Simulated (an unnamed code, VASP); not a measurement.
# One calculation of MnCrSe3, two programs

```
Mn Cr Se
1.0
     4.54609    0.00000    0.00000
     0.00000    4.54609    0.00000
     0.00000    0.00000    4.54609
Mn Cr Se
1 1 3
Direct
  0.50000 0.50000 0.50000
  0.00000 0.00000 0.00000
  0.50000 0.00000 0.00000
  0.00000 0.50000 0.00000
  0.00000 0.00000 0.50000
```

Change from the starting cell: species swapped into the RbCuBr3 type (Pm-3m, No. 221).

Alike in both runs: task relaxation of cell and atoms; functional PBE; k mesh 4 × 4 × 4; occupations gaussian, width 0.1 eV; collinear spin.

```csv
,VASP,unnamed code
version,VASP 6.6.1,unnamed code
potentials or method,"VASP PAW PBE potentials, release 64 (Mn_pv, Cr_pv, Se), cutoff 500 eV","scalar-relativistic, plane waves, PAW"
valence electrons in the cell,43,77
```

The unnamed code gave:

| Item | Value |
| --- | --- |
| gap on the k mesh at the Fermi level, each at its own relaxed structure (eV) | none |
| net moment per atom (μB) | 1.47 |
| size of the moment on the site where the two differ most (μB) | 2.50 |
| relaxed volume (Å³/atom) | 22.77 |
| relaxed cell length with the largest relative difference (Å) | 4.846 |

Estimate VASP's values.

gap on the k mesh at the Fermi level, each at its own relaxed structure (eV): none; net moment per atom (μB): 1.00; size of the moment on the site where the two differ most (μB): 0.11; relaxed volume (Å³/atom): 21.57; relaxed cell length with the largest relative difference (Å): 4.760.

The net moments are unlike, so the other rows may belong to different states. Site moments also hang on the region over which each program counts them. A gap of «none» marks a metal or a gap that the smearing closes. VASP's potentials hold 43 valence electrons a cell and the unnamed code's 77, so a difference there can come from the potentials and not from the codes.

Noted on VASP's run: too few bands were computed for a metal, which touches its energy and stress.

Cost of the runs:

- unnamed code: 47 s of wall time on 1 thread of an Arm Neoverse V1, started by `dft run input.yaml --threads 1 --pin off --max-ram 2048MiB --backend cpu --events-out ev --progress --plain --runs-dir out`.

Each run was timed once on a host shared with other jobs, which can slow it. The unnamed code's time covers its whole relaxation, of 5 steps. The unnamed code was a development build. These times show the scale of the cost.
